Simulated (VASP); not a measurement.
A run of VASP 6.6.1:

File INCAR:

```
SYSTEM = Al15N15O
PREC     = Accurate       ! precision mode
ENCUT    = 520            ! plane-wave cutoff, eV
EDIFF    = 1E-8           ! SCF threshold, eV
ISMEAR   = -1             ! smearing method
SIGMA    = 0.01           ! smearing width, eV
LREAL    = Auto         
LASPH    = .TRUE.         ! aspherical terms in the spheres
NELM     = 200            ! most SCF steps
ALGO     = Normal         ! electronic algorithm
ISIF     = 2              ! what is computed and relaxed
LWAVE    = .FALSE.        ! write WAVECAR
LCHARG   = .FALSE.        ! write CHGCAR
ISPIN    = 2              ! spin polarisation
MAGMOM   = 0.03 0 0 0.01 0.01 0 0 0 0 0 0 0.01 0 0 0 0.08 0.06 0.05 0.47 0.43 0.02 0.04 0.01 0.42 0.06 0.06 0 0.05 0.04 0 0 ! initial moments
LORBIT   = 11             ! projections on sites
NUPDOWN  = 3.0            ! fixed moment
GGA      = PE             ! functional
LEFG     = .TRUE.       
NELECT   = 127.0        
NBANDS   = 88             ! bands
GGA_COMPAT= .FALSE.      
ISYM     = -1           
KPAR     = 1
```

KPOINTS

```
explicit points
4
Reciprocal
  0.25000000   0.25000000   0.25000000 2
  0.25000000   0.25000000   0.75000000 2
  0.25000000   0.75000000   0.25000000 2
  0.25000000   0.75000000   0.75000000 2
```

File POSCAR:

```
Al15N15O
1.0
    6.2595139128      0.0000000578      0.0000000000
   -3.1297570064      5.4208980350      0.0000000000
    0.0000000000      0.0000000000     10.0348065929
Al O N
15 1 15
Direct
    0.3434784585      0.1940472369      0.2582999328
    0.3359299670      0.1672371320      0.7509104336
    0.1635216816      0.3354144219      0.9977973114
    0.3403416203      0.6587430257      0.2555156903
    0.1686006154      0.8334715567      0.5024158299
    0.3374866716      0.6753405662      0.7486550289
    0.1662104525      0.8360783098      1.0088415688
    0.8262853750      0.1613762854      0.2456152598
    0.6598308512      0.3342828332      0.4971092106
    0.8311467747      0.1675120044      0.7444435546
    0.6682205635      0.3340799129      0.9980378385
    0.8131633846      0.6555266637      0.2538554644
    0.6688761261      0.8272747983      0.5016970010
    0.8364696242      0.6689357483      0.7500963817
    0.6669596065      0.8349118519      0.9966071339
    0.3330600708      0.1522835768      0.4460947814
    0.1548518819      0.3291018703      0.1851479015
    0.3313014233      0.1688718688      0.9402585011
    0.1720222875      0.3378153397      0.7085324275
    0.3529234607      0.7033750631      0.4405427826
    0.1679363060      0.8380612897      0.1977548369
    0.3311749802      0.6717041033      0.9390206157
    0.1697380788      0.8371578228      0.6909724053
    0.7839323381      0.1393318856      0.4313518911
    0.6699566288      0.3283377330      0.1827394380
    0.8309327458      0.1680520787      0.9328773727
    0.6665768003      0.3344868675      0.6874013317
    0.8415390304      0.6700828638      0.4465320839
    0.6680548116      0.8351520504      0.1813280895
    0.8346498040      0.6695130717      0.9384045450
    0.6708338971      0.8333315466      0.6913525684
```

Potentials or basis: VASP PAW PBE potentials, release 64 (Al, O, N).

Run with:

```sh
$ cat potpaw_PBE.64/Al/POTCAR potpaw_PBE.64/O/POTCAR potpaw_PBE.64/N/POTCAR > POTCAR
$ mpirun -np 4 vasp_std > vasp.out
```

Hardware: 4 MPI ranks on Intel(R) Xeon(R) 6975P-C (Granite Rapids) (shared host).

Question: Estimate the wall time of this run.

Answer: It took 2.3 min on 4 MPI ranks on Intel(R) Xeon(R) 6975P-C (Granite Rapids), on a shared host, peak memory 0.28 GiB a rank. Counts: scf iterations 22, k points 4.
